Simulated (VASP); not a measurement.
Runs of VASP 6.6.1 on MnO. The structure is cubic, space group Fm-3m (No. 225). Conventional cell: a = 4.446 Å, b = 4.446 Å, c = 4.446 Å, α = 90.00°, β = 90.00°, γ = 90.00°. Within 2.9 Å of Mn (site symmetry m-3m) lie 6 O at 2.22 Å. Within 2.9 Å of O (site symmetry m-3m) lie 6 Mn at 2.22 Å. 

| k mesh | smearing | gap on the mesh (eV) | pressure (GPa) |
| --- | --- | --- | --- |
| 8 × 8 × 8 | fermi-dirac 0.1 eV | none | -32.6 |
| 8 × 8 × 8 | gaussian 0.05 eV | none | -34.2 |
| 8 × 8 × 8 | fermi-dirac 0.15 eV | none | -31.3 |
| 4 × 4 × 4 | gaussian 0.05 eV | none | (a) |

Alike in all rows: task single point; level PBE; potentials or basis VASP PAW PBE potentials, release 64 (Mn_pv, O); no spin polarisation; cell as given; cutoff (eV) 600.

Question: Fill in the values left out.

Answer: (a) -34.9.

Caveats: some runs use coarse meshes; an odd number of electrons without spin polarisation forces a metal; a magnetic or distorted state may lie lower; the run has no spin polarisation; semilocal functionals often make such compounds metallic where correlation or magnetic order opens a gap, which also shifts bond lengths.

A gap of «none» marks levels without a gap at the run's occupations.

Run times: 4 timed runs behind this (PBE single point; inputs of 2 atoms) took 9.6 to 29 s of wall time each, on one MPI rank of Intel Xeon Platinum 8375C (Ice Lake). Launch command: `mpirun -np 1 vasp_std > vasp.out`. The hosts were shared with other jobs, which can slow a run.
